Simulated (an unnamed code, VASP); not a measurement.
One calculation of Yb, two programs

```
CELL_PARAMETERS angstrom
0.00000 2.74310 2.74310
2.74310 0.00000 2.74310
2.74310 2.74310 0.00000
ATOMIC_POSITIONS crystal
Yb 0.00000 0.00000 0.00000
```

Alike in both runs: task single point; functional PBEsol; k mesh 7 × 7 × 7; occupations fermi-dirac, width 0.05 eV; collinear spin; fixed moment 1.5 μB.

|  | VASP | unnamed code |
| --- | --- | --- |
| version | VASP 6.6.1 | unnamed code |
| potentials or method | VASP PAW PBE potentials, release 64 (Yb) | unnamed-code PAW |
| plane-wave cutoff (eV) | 520 | 420 |
| valence electrons in the cell | 24 | 24 |

```csv
,VASP,unnamed code,unnamed code less VASP
pressure (GPa),-3.8,-3.5,+0.28
net moment per atom (μB),1.50,1.50,0.000
size of the moment on the site where the two differ most (μB),0.66,0.95,+0.294
```

VASP's potentials were made for PBE, not for PBEsol. Site moments also hang on the region over which each program counts them. The functional is the same, so the differences come from potentials, cutoffs and numerics.

Spin-orbit coupling is off throughout.

Time and hardware:

- unnamed code: 1.4 s of wall time on 2 threads of an Intel Xeon Platinum 8488C (Sapphire Rapids), started by `dft run input.yaml --threads 2 --pin off --max-ram 5632MiB --backend cpu --events-out ev --progress --plain --runs-dir out`.

Each time is that of a single run on a host shared with other jobs, which can slow it. A run may also have computed things that aren't shown. The unnamed code was a development build.
